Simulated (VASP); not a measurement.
# W in VASP: single point with PBE

Aim: the single point of W with PBE.

All numbers are computed with VASP 6.6.1; they aren't measurements. Logs are shortened: lines on timing, memory, paths and dates and some standing lists are left out, and cuts for length are marked.

## 1. The cell of the first run

The cell holds a slab with vacuum, 4 atoms: a = 2.874 Å, b = 2.874 Å, c = 33.417 Å, α = 90.00°, β = 90.00°, γ = 109.47°.

## 2. Single point, PBE

File INCAR:

```
SYSTEM = W
ALGO = Normal ; DIPOL = 0.5 0.5 0.700
EDIFF = 1E-6 ; ENCUT = 400
GGA = PE ; GGA_COMPAT = .FALSE.
IDIPOL = 3 ; ISIF = 2
ISMEAR = 1 ; LASPH = .TRUE.
LCHARG = .FALSE. ; LDIPOL = .TRUE.
LREAL = .FALSE. ; LWAVE = .FALSE.
NBANDS = 36 ; NELM = 120
NELMDL = -8 ; PREC = Accurate
SIGMA = 0.1
```

File KPOINTS:

```
k-points
0
G
  12 12 1
  0 0 0
```

File POSCAR:

```
W
1.0
    2.8740883598      0.0000000043      0.0000000000
   -0.9580294154      2.7097165053      0.0000000000
    0.0000000000      0.0000000000     33.4170243255
W
4
Direct
    0.5000000000      0.5000000000      0.6038638533
    0.0000000000      0.0000000000      0.6681341152
    0.5000000000      0.5000000000      0.7335594149
    0.0000000000      0.0000000000      0.7955641735
```

Potentials or basis: VASP PAW PBE potentials, release 64 (W_sv).

Run with:

```sh
$ cat potpaw_PBE.64/W_sv/POTCAR > POTCAR
$ mpirun -np 1 vasp_std > vasp.out
```

OUTCAR:

```text
SYSTEM = W
   EDIFF = 1E-6
   ENCUT = 400
   GGA = PE
   ISIF = 2
   ISMEAR = 1
   LASPH = .TRUE.
   LREAL = .FALSE.
   NELM = 120
   NELMDL = -8
   PREC = Accurate

 ion  position               nearest neighbor table
   1  0.500  0.500  0.604-   2 2.71   2 2.71   2 3.18   2 3.18
   2  0.000  0.000  0.668-   1 2.71   1 2.71   3 2.74   3 2.74   1 3.18   1 3.18   3 3.21   3 3.21

   3  0.500  0.500  0.734-   4 2.65   4 2.65   2 2.74   2 2.74   4 3.13   4 3.13   2 3.21   2 3.21

   4  0.000  0.000  0.796-   3 2.65   3 2.65   3 3.13   3 3.13

  LATTYP: Found a base centered orthorhombic cell.
 ALAT       =     3.3187114127
 B/A-ratio  =     1.4142135392
 C/A-ratio  =    10.0692769481

  Lattice vectors:

 A1 = (   2.8740883598,   0.0000000043,   0.0000000000)
 A2 = (  -0.9580294154,   2.7097165053,   0.0000000000)
 A3 = (   0.0000000000,   0.0000000000,  33.4170243255)

Analysis of symmetry for initial positions (statically):
=====================================================================
 Subroutine PRICEL returns:
 Original cell was already a primitive cell.

 Routine SETGRP: Setting up the symmetry group for a
 base centered orthorhombic supercell.

 Subroutine GETGRP returns: Found  4 space group operations
 (whereof  4 operations were pure point group operations)
 out of a pool of  8 trial point group operations.

The static configuration has the point symmetry C_2v.

Analysis of symmetry for dynamics (positions and initial velocities):
=====================================================================
 Subroutine PRICEL returns:
 Original cell was already a primitive cell.

 Routine SETGRP: Setting up the symmetry group for a
 base centered orthorhombic supercell.

 Subroutine GETGRP returns: Found  4 space group operations
 (whereof  4 operations were pure point group operations)
 out of a pool of  8 trial point group operations.

The dynamic configuration has the point symmetry C_2v.

 Subroutine INISYM returns: Found  4 space group operations
 (whereof  4 operations are pure point group operations),
 and found     1 'primitive' translations

----------------------------------------------------------------------------------------

                                     Primitive cell

  volume of cell :     260.2506

  direct lattice vectors                    reciprocal lattice vectors
     2.874088360  0.000000004  0.000000000     0.347936415  0.123014094  0.000000000
    -0.958029415  2.709716505  0.000000000    -0.000000001  0.369042296  0.000000000
     0.000000000  0.000000000 33.417024326     0.000000000  0.000000000  0.029924867

  length of vectors
     2.874088360  2.874088360 33.417024326     0.369042296  0.369042296  0.029924867

  position of ions in fractional coordinates (direct lattice)
     0.500000000  0.500000000  0.603863853
     0.000000000  0.000000000  0.668134115
     0.500000000  0.500000000  0.733559415
     0.000000000  0.000000000  0.795564173

  ion indices of the primitive-cell ions
   primitive index   ion index
                 1           1
                 2           2
                 3           3
                 4           4

----------------------------------------------------------------------------------------

 KPOINTS: k-points

Automatic generation of k-mesh.
 Grid dimensions read from file:
 generate k-points for:   12   12    1

 Generating k-lattice:

  Cartesian coordinates                     Fractional coordinates (reciprocal lattice)
     0.028994701  0.010251174  0.000000000     0.083333333  0.000000000  0.000000000
    -0.000000000  0.030753525  0.000000000     0.000000000  0.083333333  0.000000000
     0.000000000  0.000000000  0.029924867     0.000000000  0.000000000  1.000000000

  Length of vectors
     0.030753525  0.030753525  0.029924867

  Shift w.r.t. Gamma in fractional coordinates (k-lattice)
     0.000000000  0.000000000  0.000000000

 Subroutine IBZKPT returns following result:
 ===========================================

 Found     43 irreducible k-points:

 Following reciprocal coordinates:
            Coordinates               Weight
  0.000000  0.000000  0.000000      1.000000
  0.083333 -0.000000  0.000000      4.000000
  0.166667  0.000000  0.000000      4.000000
  0.250000  0.000000  0.000000      4.000000
  0.333333  0.000000  0.000000      4.000000
  0.416667  0.000000  0.000000      4.000000
[... 16 lines left out ...]
  0.500000  0.166667  0.000000      4.000000
 -0.416667  0.166667  0.000000      4.000000
 [... further k-points ...]
   k-points           NKPTS =     43   k-points in BZ     NKDIM =     43   number of bands    NBANDS=     36
   number of dos      NEDOS =    301   number of ions     NIONS =      4
   total plane-waves  NPLWV =  89600
   dimension x,y,z NGX =    20 NGY =   20 NGZ =  224
   dimension x,y,z NGXF=    40 NGYF=   40 NGZF=  448
   ions per type =               4
   NGX,Y,Z   is equivalent  to a cutoff of  11.57, 11.57, 11.14 a.u.
   NGXF,Y,Z  is equivalent  to a cutoff of  23.14, 23.14, 22.29 a.u.
 SYSTEM =  W
   PREC   = accura    normal or accurate (medium, high low for compatibility)
   ISTART =      0    job   : 0-new  1-cont  2-samecut
   ICHARG =      2    charge: 1-file 2-atom 10-const
   ISPIN  =      1    spin polarized calculation?
   LNONCOLLINEAR =      F non collinear calculations
   LSORBIT =      F    spin-orbit coupling
   LASPH  =      T    aspherical Exc in radial PAW
   ENCUT  =  400.0 eV  29.40 Ry    5.42 a.u.   4.69  4.69 54.49*2*pi/ulx,y,z
   NELM   =    120;   NELMIN=  2; NELMDL= -8     # of ELM steps
   EDIFF  = 0.1E-05   stopping-criterion for ELM
   LREAL  =      F    real-space projection
   EDIFFG = 0.1E-04   stopping-criterion for IOM
   NSW    =      0    number of steps for IOM
   IBRION =     -1    ionic relax: 0-MD 1-quasi-New 2-CG
   NFREE  =      0    steps in history (QN), initial steepest desc. (CG)
   ISIF   =      2    stress and relaxation
   ISYM   =      2    0-nonsym 1-usesym 2-fastsym
   POTIM  = 0.5000    time-step for ionic-motion
   TEBEG  =    0.0;   TEEND  =   0.0 temperature during run
   PSTRESS=    0.0 pullay stress
   NELECT =      56.0000    total number of electrons
   NUPDOWN=      -1.0000    fix difference up-down
   EMIN   =  10.00;   EMAX   =-10.00  energy-range for DOS
   EFERMI =   0.00;   METHOD = LEGACY
   ISMEAR =     1;   SIGMA  =   0.10  broadening in eV -4-tet -1-fermi 0-gaus
   EFERMI_NEDOS =   21; number of points for ismear=-14 and -15
   IALGO  =     38    algorithm
   IMIX   =      4    mixing-type and parameters
     AMIX     =   0.40;   BMIX     =  1.00
     AMIX_MAG =   1.60;   BMIX_MAG =  1.00
  volume/ion in A,a.u.               =      65.06       439.06
  Fermi-wavevector in a.u.,A,eV,Ry     =   0.981010  1.853841 13.093993  0.962381
  Thomas-Fermi vector in A             =   2.111984
   LORBIT       =      0    0 simple, 1 ext, 2 COOP (PROOUT), +10 PAW based schemes
   GGA     = PE    functional components
   LHFCALC =     F    Hartree Fock is set to
   AEXX    =    0.0000 exact exchange contribution
   IVDW    =     0    specifies the selected vdW correction
   LEPSILON=     F    determine dielectric tensor
   LRPA    =     F    only Hartree local field effects (RPA)
 non-spin polarized calculation
 Methfessel and Paxton  Order N= 1 SIGMA  =   0.10
  energy-cutoff  :      400.00
  volume of cell :      260.25
 maximum number of plane-waves:      4794
   NGX =  9   NGY =  9   NGZ =109

 dipolmoment           0.000000      0.000000      0.159248 electrons x Angstroem

 number of electron      56.0000022 magnetization

 dipolmoment           0.000000      0.000000     -0.003235 electrons x Angstroem

 Free energy of the ion-electron system (eV)
  ---------------------------------------------------
  ext. energy  EPLUGINS =         0.00000000
  ---------------------------------------------------
  free energy    TOTEN  =       -48.24264898 eV

  energy without entropy =      -48.24127714  energy(sigma->0) =      -48.24219170

 E-fermi :  -0.6927     XC(G=0):  -4.1111

 val. band max:       -0.7010421321   @ k =   0.4167   0.0000   0.0000
 cond. band min:      -0.6719033463   @ k =   0.1667   0.0833   0.0000
 fundamental gap:      0.0291387857
 Fermi energy:        -0.6926764897

 k-point     1 :       0.0000    0.0000    0.0000
  band No.  band energies     occupation
      1     -74.9707      2.00000
      2     -74.9069      2.00000
      3     -74.8329      2.00000
      4     -74.7768      2.00000
      5     -39.6397      2.00000
      6     -39.3727      2.00000
[... 28 lines left out ...]
     35       1.2303     -0.00000
     36       1.4594      0.00000

 k-point     2 :       0.0833   -0.0000    0.0000
  band No.  band energies     occupation
      1     -74.9667      2.00000
      2     -74.9041      2.00000
      3     -74.8313      2.00000
      4     -74.7756      2.00000
      5     -39.6230      2.00000
      6     -39.3856      2.00000
[... 28 lines left out ...]
     35       1.3641      0.00000
     36       1.5048      0.00000

 k-point     3 :       0.1667    0.0000    0.0000
  band No.  band energies     occupation
      1     -74.9556      2.00000
      2     -74.8966      2.00000
      3     -74.8271      2.00000
      4     -74.7724      2.00000
      5     -39.5770      2.00000
      6     -39.4255      2.00000
[... 28 lines left out ...]
     35       1.2898     -0.00000
     36       1.5695      0.00000

 k-point     4 :       0.2500    0.0000    0.0000
  band No.  band energies     occupation
      1     -74.9399      2.00000
      2     -74.8865      2.00000
      3     -74.8216      2.00000
      4     -74.7682      2.00000
      5     -39.5194      2.00000
      6     -39.4901      2.00000
[... 28 lines left out ...]
     35       1.4518      0.00000
     36       1.6968      0.00000

 k-point     5 :       0.3333    0.0000    0.0000
  band No.  band energies     occupation
      1     -74.9231      2.00000
      2     -74.8770      2.00000
      3     -74.8163      2.00000
      4     -74.7642      2.00000
      5     -39.5739      2.00000
      6     -39.5123      2.00000
[... 655 lines left out ...]
 k-point    22 :       0.4167    0.1667    0.0000
  band No.  band energies     occupation
      1     -74.9001      2.00000
      2     -74.8631      2.00000
      3     -74.8054      2.00000
      4     -74.7546      2.00000
      5     -39.6046      2.00000
      6     -39.5803      2.00000
[... 28 lines left out ...]
     35       2.8070      0.00000
     36       2.8485      0.00000

 k-point    23 :       0.5000    0.1667    0.0000
  band No.  band energies     occupation
      1     -74.9038      2.00000
      2     -74.8613      2.00000
      3     -74.8022      2.00000
      4     -74.7506      2.00000
      5     -39.6101      2.00000
      6     -39.5619      2.00000
[... 28 lines left out ...]
     35       3.1959      0.00000
     36       3.2579      0.00000

 k-point    24 :      -0.4167    0.1667    0.0000
  band No.  band energies     occupation
      1     -74.9141      2.00000
      2     -74.8646      2.00000
      3     -74.8024      2.00000
      4     -74.7495      2.00000
      5     -39.5612      2.00000
      6     -39.4988      2.00000
[... 28 lines left out ...]
     35       2.8141      0.00000
     36       3.1081      0.00000

 [... further k-points ...]

------------------------ aborting loop because EDIFF is reached ----------------------------------------

 vacuum level on the upper side and lower side of the slab       (xc-potential included)        -0.044         0.030

  FORCE on cell =-STRESS in cart. coord.  units (eV):
  Direction    XX          YY          ZZ          XY          YZ          ZX
  --------------------------------------------------------------------------------------
  -------------------------------------------------------------------------------------
  Total      -10.9402824    -11.8135811     -1.0484968     -1.2350309      0.0000000      0.0000000
  in kB      -67.3515147    -72.7277918     -6.4548471     -7.6032042      0.0000000      0.0000000
  external PRESSURE =     -48.8447179 kB  Pullay stress =       0.0000000 kB

 VOLUME and BASIS-vectors are now :
 -----------------------------------------------------------------------------
  energy-cutoff  :      400.00
  volume of cell :      260.25
      direct lattice vectors                 reciprocal lattice vectors
     2.874088360  0.000000004  0.000000000     0.347936415  0.123014094  0.000000000
    -0.958029415  2.709716505  0.000000000    -0.000000001  0.369042296  0.000000000
     0.000000000  0.000000000 33.417024326     0.000000000  0.000000000  0.029924867

 POSITION                                       TOTAL-FORCE (eV/Angst)
 -----------------------------------------------------------------------------------
      0.95803      1.35486     20.17933        -0.000000      0.000000      0.596855
      0.00000      0.00000     22.32705         0.000000      0.000000     -0.709732
      0.95803      1.35486     24.51337        -0.000000      0.000000      0.095148
      0.00000      0.00000     26.58539        -0.000000      0.000000      0.017730
 -----------------------------------------------------------------------------------
    total drift:                                0.000000      0.000000      0.000272

  FREE ENERGIE OF THE ION-ELECTRON SYSTEM (eV)
  ---------------------------------------------------
  free  energy   TOTEN  =       -48.2426489795 eV

  energy  without entropy=      -48.2412771377  energy(sigma->0) =      -48.24219170

 vacuum level on the upper side and lower side of the slab         3.968         4.043
```

Run time: 7.5 min. Hardware: 1 thread of Intel Xeon 8481C, shared host; peak memory 0.39 GiB.

Results:

```
Free energy            : -48.2426 eV
Largest force          : 0.710 eV/Å
Band gap on the k mesh : zero (bands 28 and 29 overlap by 1.66 eV)
```

Forces in eV/Å, atoms in the order of the input:
```
W    0.000  0.000  0.597
W    0.000  0.000 -0.710
W    0.000  0.000  0.095
W    0.000  0.000  0.018
```

Caveat: spin-orbit coupling is left out, which moves the levels of the heavy elements.

The gap in the log of VASP goes by the Fermi energy; the results here count the filled bands.